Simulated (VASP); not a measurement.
Input of a VASP 6.6.1 run:

INCAR

```
ALGO = Normal ; EDIFF = 1E-6
ENCUT = 600 ; GGA = PE
GGA_COMPAT = F ; ISIF = 2
ISMEAR = 0 ; LASPH = T
LCHARG = T ; LELF = T
LREAL = F ; LVHAR = T
LWAVE = F ; NBANDS = 28
NELM = 120 ; PREC = Accurate
SIGMA = 0.1
```

KPOINTS

```
k-points
0
Gamma
  12 12 12
```

Contents of POSCAR:

```
Si3O
1.0
    2.7646707426      1.5961833975      3.8959081036
   -2.7646707426      1.5961833975      3.8959081036
    0.0000000000     -3.1923667949      3.8959081036
Si O
6 2
Direct
    0.0198797427      0.4801202573      0.7500000000
    0.7500000000      0.0198797427      0.4801202573
    0.4801202573      0.7500000000      0.0198797427
    0.9801202573      0.5198797427      0.2500000000
    0.2500000000      0.9801202573      0.5198797427
    0.5198797427      0.2500000000      0.9801202573
    0.5000000000      0.5000000000      0.5000000000
    0.0000000000      0.0000000000      0.0000000000
```

Potentials or basis: VASP PAW PBE potentials, release 64 (Si, O).

Run with:

```bash
$ cat potpaw_PBE.64/Si/POTCAR potpaw_PBE.64/O/POTCAR > POTCAR
$ mpirun -np 1 vasp_std > vasp.out
```

(1) Predict the largest force.

(2) What does it give for the band gap on the k mesh?

(3) Predict the pressure.

Results:

(1) 0.009 eV/Å.

(2) zero (bands 18 and 19 overlap by 1.39 eV).

(3) -0.1 GPa.

Timing: the PBE single point behind this (8 atoms in its input) took 13 min (wall time) on one MPI rank of AMD EPYC 9755. The host was shared, so the time is rough.
